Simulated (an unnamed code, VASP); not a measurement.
## Si in VASP and in the unnamed code

File INCAR:

```
SYSTEM = Si
PREC     = Accurate       ! precision mode
ENCUT    = 450            ! plane-wave cutoff, eV
EDIFF    = 1E-7           ! SCF threshold, eV
ISMEAR   = 0              ! smearing method
SIGMA    = 0.02           ! smearing width, eV
LREAL    = .False.        ! projectors in reciprocal space
LASPH    = .True.         ! aspherical terms in the spheres
NELM     = 120            ! most SCF steps
ALGO     = Normal         ! electronic algorithm
ISIF     = 2              ! what is computed and relaxed
LWAVE    = .False.        ! write WAVECAR
LCHARG   = .False.        ! write CHGCAR
GGA      = PS             ! functional
IBRION   = 2              ! ionic algorithm
NSW      = 60             ! ionic steps
EDIFFG   = -0.002         ! ionic threshold
GGA_COMPAT= .False.      
NELMIN   = 4
```

File KPOINTS:

```
Automatic mesh
0
Gamma
  9 9 9
  0 0 0
```

The input POSCAR:

```
Si
1.0
    0.0414401690      2.7504469544      2.7504469544
    2.7504469544      0.0414401690      2.7504469544
    2.7504469544      2.7504469544      0.0414401690
Si
2
Direct
    0.0010424718      0.0010424718      0.0010424718
    0.2489575282      0.2489575282      0.2489575282
```

Input for the unnamed code:

```yaml
crystal:
  lattice:
    - [0.041440169, 2.7504469544, 2.7504469544]
    - [2.7504469544, 0.041440169, 2.7504469544]
    - [2.7504469544, 2.7504469544, 0.041440169]
  atoms:
    - { symbol: Si, position: [0.0010424718, 0.0010424718, 0.0010424718] }
    - { symbol: Si, position: [0.2489575282, 0.2489575282, 0.2489575282] }
basis:
  ecutwfc: 600.0
kpoints:
  mp_grid: { grid: [9, 9, 9] }
hamiltonian:
  xc: pbesol
  pseudopotentials: { kind: paw }
scf:
  occupations: { method: gaussian, width: 0.02 }
output:
  forces: true
  stress: true
  eigenvalues: true
relax:
  adjacent_minimum: "off"
  f_tol: 0.002
  max_steps: 40
```

Change from the starting cell: strained cell.

Alike in both runs: task relaxation of the atoms; functional PBEsol; k mesh 9 × 9 × 9; occupations gaussian, width 0.02 eV; no spin polarisation.

|  | VASP | unnamed code |
| --- | --- | --- |
| version | VASP 6.6.1 | unnamed code |
| potentials or method | VASP PAW PBE potentials, release 64 (Si) | scalar-relativistic, plane waves, PAW |
| plane-wave cutoff (eV) | 450 | 600 |
| valence electrons in the cell | 8 | 8 |

```tsv
	VASP	unnamed code	unnamed code less VASP
gap on the k mesh at the Fermi level, each at its own relaxed structure (eV)	0.40	0.40	+0.006
```

VASP's potentials were made for PBE, not for PBEsol. The unnamed code's warnings: stress scf threshold loose.

Cost of the runs:

- unnamed code: 3.5 s of wall time on 4 threads of an Intel Xeon Platinum 8259CL (Skylake/Cascade Lake), started by `dft run input.yaml --threads 4 --pin off --max-ram 8192MiB --backend cpu --events-out ev --progress --plain --runs-dir out`.

Each time is that of a single run on a host shared with other jobs, which can slow it. The unnamed code's time covers its whole relaxation, of 3 steps. The unnamed code was a development build.
